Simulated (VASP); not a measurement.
Here is a VASP 6.6.1 calculation.

Contents of INCAR:

```
SYSTEM = ErCl
PREC     = Accurate       ! precision mode
ENCUT    = 600            ! plane-wave cutoff, eV
EDIFF    = 1E-7           ! SCF threshold, eV
ISMEAR   = 0              ! smearing method
SIGMA    = 0.1            ! smearing width, eV
LREAL    = .FALSE.        ! projectors in reciprocal space
LASPH    = .TRUE.         ! aspherical terms in the spheres
NELM     = 200            ! most SCF steps
ALGO     = Normal         ! electronic algorithm
ISIF     = 3              ! what is computed and relaxed
LWAVE    = .FALSE.        ! write WAVECAR
LCHARG   = .FALSE.        ! write CHGCAR
GGA      = PE             ! functional
IBRION   = 2              ! ionic algorithm
NSW      = 100            ! ionic steps
EDIFFG   = -0.01          ! ionic threshold
GGA_COMPAT= .FALSE.      
NELMIN   = 4            
LMAXMIX  = 6              ! l up to which the mixer works
```

File KPOINTS:

```
regular mesh
0
G
  16 16 16
  0 0 0
```

The input POSCAR:

```
ErCl
1.0
    0.0000000000      3.0760826773      3.0760826773
    3.0760826773      0.0000000000      3.0760826773
    3.0760826773      3.0760826773      0.0000000000
Er Cl
1 1
Direct
    0.2500000000      0.2500000000      0.2500000000
    0.0000000000      0.0000000000      0.0000000000
```

Potentials or basis: VASP PAW PBE potentials, release 64 (Er, Cl).

Command:

```sh
$ cat potpaw_PBE.64/Er/POTCAR potpaw_PBE.64/Cl/POTCAR > POTCAR
$ mpirun -np 1 vasp_std > vasp.out
```

**Question.** Estimate the relaxed volume.

**Answer.** 31.27 Å³/atom.

**Question.** Estimate the space group after relaxing (to 0.1 Å).

**Answer.** F-43m (No. 216).

**Question.** What does it give for the relaxed cell?

**Answer.** a = 4.455 Å, b = 4.455 Å, c = 4.455 Å, α = 60.00°, β = 60.00°, γ = 60.00°.

**Question.** Estimate the band gap on the k mesh.

**Answer.** Zero (an odd number of electrons rules out a gap without spin polarisation).

Final structure:
```
Er Cl
1.0
     0.00000    3.15040    3.15040
     3.15040    0.00000    3.15040
     3.15040    3.15040    0.00000
Er Cl
1 1
Direct
  0.25000 0.25000 0.25000
  0.00000 0.00000 0.00000
```

Caveat: spin-orbit coupling is left out, which moves the levels of the heavy elements; an odd number of electrons without spin polarisation forces a metal; a magnetic or distorted state may lie lower; the run has no spin polarisation; semilocal functionals describe open f shells poorly, which spoils levels, moments and volumes. Spin polarisation is off, so any magnetic state and its effect on volume and gap are missing.

The PBE cell relaxation behind this (2 atoms in its input) needed 46 min on one MPI rank of Intel Xeon 8259CL. The host was shared with other jobs.
